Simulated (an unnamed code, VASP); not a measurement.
One calculation of Al7CrO12, two programs

File INCAR:

```
PREC = Accurate ; ENCUT = 520
EDIFF = 1E-6 ; ISMEAR = 0
SIGMA = 0.05 ; LREAL = Auto
LASPH = T ; NELM = 150
ALGO = Normal ; ISIF = 2
LWAVE = F ; LCHARG = F
ISPIN = 2 ; MAGMOM = 3 0 0 0 0 0 0 0 0 0 0 0 0 0 0 0 0 0 0 0
LORBIT = 11 ; LMAXMIX = 4
GGA = PS ; NBANDS = 72
```

File KPOINTS:

```
regular mesh
0
Gamma
  2 4 4
```

File POSCAR:

```
Al7CrO12
1.0
    4.7540000000      2.7447232000      8.6600000000
   -2.3770000000      1.3723616000      4.3300000000
    0.0000000000     -2.7447232000      4.3300000000
Cr Al O
1 7 12
Direct
    0.4248310066      0.8488766776      0.8501503514
    0.9261875480      0.8534753012      0.8518871687
    0.3227087651      0.6488884542      0.6480186867
    0.8255244505      0.6475215237      0.6482828927
    0.0725118515      0.1524905310      0.1493927081
    0.5763630569      0.1452832027      0.1485898822
    0.1737811745      0.3537084674      0.3531194136
    0.6780776672      0.3497543676      0.3505419022
    0.0281003949      0.4447750869      0.7501063195
    0.5291945556      0.4333526710      0.7528369475
    0.3755754573      0.0571457971      0.4337800882
    0.8758257150      0.0572420577      0.4445615115
    0.2163773020      0.7542289390      0.0586881062
    0.7226610100      0.7486908988      0.0559724570
    0.4737356574      0.5417637100      0.2642267069
    0.9706561688      0.5588841776      0.2506795989
    0.1246017287      0.9458468636      0.5554653959
    0.6331118508      0.9427087734      0.5450319803
    0.2709823277      0.2638269363      0.9479052883
    0.7791923115      0.2515355631      0.9407625942
```

Input for the unnamed code:

```yaml
crystal:
  lattice:
    - [4.754, 2.7447232, 8.66]
    - [-2.377, 1.3723616, 4.33]
    - [0.0, -2.7447232, 4.33]
  atoms:
    - { symbol: Cr, position: [0.4248310066, 0.8488766776, 0.8501503514], spin: 3.0 }
    - { symbol: Al, position: [0.926187548, 0.8534753012, 0.8518871687] }
    - { symbol: Al, position: [0.3227087651, 0.6488884542, 0.6480186867] }
    - { symbol: Al, position: [0.8255244505, 0.6475215237, 0.6482828927] }
    - { symbol: Al, position: [0.0725118515, 0.152490531, 0.1493927081] }
    - { symbol: Al, position: [0.5763630569, 0.1452832027, 0.1485898822] }
    - { symbol: Al, position: [0.1737811745, 0.3537084674, 0.3531194136] }
    - { symbol: Al, position: [0.6780776672, 0.3497543676, 0.3505419022] }
    - { symbol: O, position: [0.0281003949, 0.4447750869, 0.7501063195] }
    - { symbol: O, position: [0.5291945556, 0.433352671, 0.7528369475] }
    - { symbol: O, position: [0.3755754573, 0.0571457971, 0.4337800882] }
    - { symbol: O, position: [0.875825715, 0.0572420577, 0.4445615115] }
    - { symbol: O, position: [0.216377302, 0.754228939, 0.0586881062] }
    - { symbol: O, position: [0.72266101, 0.7486908988, 0.055972457] }
    - { symbol: O, position: [0.4737356574, 0.54176371, 0.2642267069] }
    - { symbol: O, position: [0.9706561688, 0.5588841776, 0.2506795989] }
    - { symbol: O, position: [0.1246017287, 0.9458468636, 0.5554653959] }
    - { symbol: O, position: [0.6331118508, 0.9427087734, 0.5450319803] }
    - { symbol: O, position: [0.2709823277, 0.2638269363, 0.9479052883] }
    - { symbol: O, position: [0.7791923115, 0.2515355631, 0.9407625942] }
basis:
  ecutwfc: 420
  ecutrho_ratio: 4
kpoints:
  mp_grid: { grid: [2, 4, 4] }
hamiltonian:
  xc: pbesol
scf:
  occupations: { method: gaussian, width: 0.05 }
output:
  forces: true
  stress: true
  eigenvalues: true
  populations: true
  hubbard: { sites: [{ site: 0, l: d }] }
  write_density: true
  write_potential: true
  elf: true
  volumetric_format: npy
magnetization:
  spin_polarized: true
```

Alike in both runs: task single point; functional PBEsol; k mesh 2 × 4 × 4; occupations gaussian, width 0.05 eV; collinear spin.

|  | VASP | unnamed code |
| --- | --- | --- |
| version | VASP 6.6.1 | unnamed code |
| potentials or method | VASP PAW PBE potentials, release 64 (Cr_pv, Al, O) | scalar-relativistic, plane waves, PAW |
| plane-wave cutoff (eV) | 520 | 420 |
| valence electrons in the cell | 105 | 107 |

|  | VASP | unnamed code | unnamed code less VASP |
| --- | --- | --- | --- |
| gap on the k mesh at the Fermi level (eV) | 2.43 | 2.44 | +0.007 |
| least direct gap on the mesh (eV) | 2.47 | 2.47 | +0.008 |
| pressure (GPa) | 6.6 | 6.4 | -0.18 |
| traceless stress, the component that is largest in VASP (GPa) | -1.12 | -1.05 | +0.065 |
| rms of the force components (eV/Å) | 0.041 | 0.047 | +0.0056 |
| net moment per atom (μB) | 0.15 | 0.15 | 0.000 |
| size of the moment on the site where the two differ most (μB) | 2.76 | 2.31 | -0.455 |

VASP's potentials were made for PBE, not for PBEsol. Site moments also hang on the region over which each program counts them. Atom by atom the forces differ by 0.009 eV/Å (rms over components). VASP's potentials hold 105 valence electrons a cell and the unnamed code's 107, so a difference there can come from the potentials and not from the codes.

Run times:

|  | unnamed code | VASP |
| --- | --- | --- |
| wall time | 14 s | not given |
| run on | 8 threads | 1 core |
| processor | AMD EPYC 7R43 (Zen 3) | virtual AMD Turin |
| launch command | `dft run input.yaml --threads 8 --pin off --max-ram 16384MiB --backend cpu --events-out ev --progress --plain --runs-dir out` | `mpirun -np 1 vasp_std > vasp.out` |

Each time is that of a single run on a host shared with other jobs, which can slow it. A time includes anything else that the run computed. The unnamed code was a development build. These times show the scale of the cost.
